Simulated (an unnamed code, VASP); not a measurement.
## Two plane-wave programs on KI

```
CELL_PARAMETERS angstrom
4.63449 0.00000 0.00000
0.00000 4.63449 0.00000
0.00000 0.00000 4.29120
ATOMIC_POSITIONS crystal
K 0.00000 0.00000 0.00000
I 0.50000 0.50000 0.50000
```

Change from the starting cell: strain +0.080 along x and y, +0.000 along z, atoms carried along.

Alike in both runs: task single point; functional PBEsol; k mesh 6 × 6 × 6; occupations gaussian, width 0.05 eV; no spin polarisation.

|  | VASP | unnamed code |
| --- | --- | --- |
| version | VASP 6.6.1 | unnamed code |
| potentials or method | VASP PAW PBE potentials, release 64 (K_sv, I) | scalar-relativistic, plane waves, PAW |
| plane-wave cutoff (eV) | 520 | 420 |
| valence electrons in the cell | 16 | 26 |

The unnamed code gave:

* gap on the k mesh at the Fermi level (eV): 2.58
* least direct gap on the mesh (eV): 2.80
* pressure (GPa): -1.8
* traceless stress, the component that is largest in VASP (GPa): 1.18

**Question.** Estimate VASP's values.

**Answer.** gap on the k mesh at the Fermi level (eV): 2.58; least direct gap on the mesh (eV): 2.80; pressure (GPa): -1.7; traceless stress, the component that is largest in VASP (GPa): 1.18.

VASP's potentials were made for PBE, not for PBEsol. VASP's potentials hold 16 valence electrons a cell and the unnamed code's 26, so a difference there can come from the potentials and not from the codes.

Spin-orbit coupling is off throughout.
